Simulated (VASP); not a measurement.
Write the native input for VASP 6.6.1 that does the following.

- Task: single point
- Functional: PBEsol
- Potentials or basis: VASP PAW PBE potentials, release 64 (Be, S, Se)
- Cutoff: 520 eV
- k mesh: 6 × 6 × 2
- Occupations: fermi-dirac, width 0.05 eV
- Spin: no spin polarisation
- Dipole correction: no
- Further INCAR settings: ALGO = Normal; EDIFF = 1e-06; NBANDS = 26

The structure of Be4SeS3 lies in POSCAR:

```
Be4SeS3
1.0
    2.4189980000      2.4189980000      0.0000000000
   -2.4189980000      2.4189980000      0.0000000000
    0.0000000000      0.0000000000      9.9324706077
Be S Se
4 3 1
Direct
    0.0000000000      0.0000000000      0.0006880000
    0.0000000000      0.0000000000      0.4871090000
    0.5000000000      0.5000000000      0.2436730000
    0.5000000000      0.5000000000      0.7300930000
    0.5000000000      0.0000000000      0.1217340000
    0.5000000000      0.0000000000      0.6090480000
    0.0000000000      0.5000000000      0.3653910000
    0.0000000000      0.5000000000      0.8653910000
```

These files were run (other wordings do the same):

INCAR

```
SYSTEM = Be4SeS3
PREC = Accurate
ENCUT = 520
EDIFF = 1E-6
ISMEAR = -1
SIGMA = 0.05
LREAL = .False.
LASPH = .True.
NELM = 120
ALGO = Normal
ISIF = 2
LWAVE = .False.
LCHARG = .False.
GGA = PS
NBANDS = 26
GGA_COMPAT = .False.
```

KPOINTS

```
regular mesh
0
Gamma
  6 6 2
  0 0 0
```

Potentials or basis: VASP PAW PBE potentials, release 64 (Be, S, Se).

Run with:

```console
$ cat potpaw_PBE.64/Be/POTCAR potpaw_PBE.64/S/POTCAR potpaw_PBE.64/Se/POTCAR > POTCAR
$ mpirun -np 1 vasp_std > vasp.out
```

Results of the run:

| Quantity | Value |
| --- | --- |
| Pressure | 2.0 GPa |
| Largest force | 0.012 eV/Å |
| Band gap on the k mesh | 2.34 eV (least direct gap 2.66 eV) |

Caveat: the PAW data sets were made with another functional, which shifts forces and pressure a little.

It took 54 s on 1 thread of Intel Xeon 8481C, on a shared host, peak memory 0.26 GiB.
